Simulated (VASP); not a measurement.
Write the native input for VASP 6.6.1 that does the following.

* Task: single point
* Functional: PBE
* Potentials or basis: VASP PAW PBE potentials, release 64 (Be, Zn, Te)
* Cutoff: 600 eV
* k mesh: 3 × 3 × 3
* Occupations: gaussian, width 0.2 eV
* Spin: no spin polarisation
* Dipole correction: no
* Further INCAR settings: ALGO = Normal; EDIFF = 1e-06; NBANDS = 41

The structure of BeZn3Te4 lies in POSCAR:

```
BeZn3Te4
1.0
    5.6903671852      0.0000000000      0.0000000000
    0.0000000000      5.6903671852      0.0000000000
    0.0000000000      0.0000000000      5.6903671852
Be Zn Te
1 3 4
Direct
    0.0000000000      0.0000000000      0.0000000000
    0.0000000000      0.5000000000      0.5000000000
    0.5000000000      0.0000000000      0.5000000000
    0.5000000000      0.5000000000      0.0000000000
    0.5000000000      0.0000000000      0.0000000000
    0.0000000000      0.5000000000      0.0000000000
    0.0000000000      0.0000000000      0.5000000000
    0.5000000000      0.5000000000      0.5000000000
```

The cell was generated, and may not be a known phase.

The input as run:

INCAR

```
PREC = Accurate
ENCUT = 600
EDIFF = 1E-6
ISMEAR = 0
SIGMA = 0.2
LREAL = False
LASPH = True
NELM = 120
ALGO = Normal
ISIF = 2
LWAVE = False
LCHARG = False
GGA = PE
NBANDS = 41
GGA_COMPAT = False
```

KPOINTS

```
Automatic mesh
0
Gamma
  3 3 3
```

Potentials or basis: VASP PAW PBE potentials, release 64 (Be, Zn, Te).

The run is started by

```console
$ cat potpaw_PBE.64/Be/POTCAR potpaw_PBE.64/Zn/POTCAR potpaw_PBE.64/Te/POTCAR > POTCAR
$ mpirun -np 1 vasp_std > vasp.out
```

Results of the run:

```yaml
Pressure: -0.5 GPa
Band_gap_on_the_k_mesh: zero (bands 31 and 32 overlap by 0.55 eV)
```

Caveat: the k points lie up to 0.37 Å⁻¹ apart, too coarse for converged energies and pressures of a metal; semilocal functionals underestimate gaps, and a narrow one can read as zero; spin-orbit coupling is left out, which moves the levels of the heavy elements.

Wall time 65 s on 1 thread of Intel(R) Xeon(R) Processor (Emerald Rapids), with other jobs on the host, peak memory 0.33 GiB.
